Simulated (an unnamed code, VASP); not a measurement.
## One calculation of CsCl, two programs

```
CELL_PARAMETERS angstrom
0.00000 3.55543 3.55543
3.55543 0.00000 3.55543
3.55543 3.55543 0.00000
ATOMIC_POSITIONS crystal
Cs 0.00000 0.00000 0.00000
Cl 0.50000 0.50000 0.50000
```

Alike in both runs: task single point; functional PBEsol; k mesh 4 × 4 × 4; occupations gaussian, width 0.1 eV; no spin polarisation.

|  | VASP | unnamed code |
| --- | --- | --- |
| version | VASP 6.6.1 | unnamed code |
| potentials or method | VASP PAW PBE potentials, release 64 (Cs_sv, Cl), cutoff 500 eV | scalar-relativistic, plane waves, PAW |
| valence electrons in the cell | 16 | 16 |

The unnamed code gave:

| Quantity | Value |
| --- | --- |
| gap on the k mesh at the Fermi level (eV) | 4.68 |
| least direct gap on the mesh (eV) | 4.69 |
| pressure (GPa) | -1.1 |

Task: Which values does VASP return?

Result: gap on the k mesh at the Fermi level (eV): 4.67; least direct gap on the mesh (eV): 4.68; pressure (GPa): -1.0.

VASP's potentials were made for PBE, not for PBEsol.

Spin-orbit coupling is off throughout.
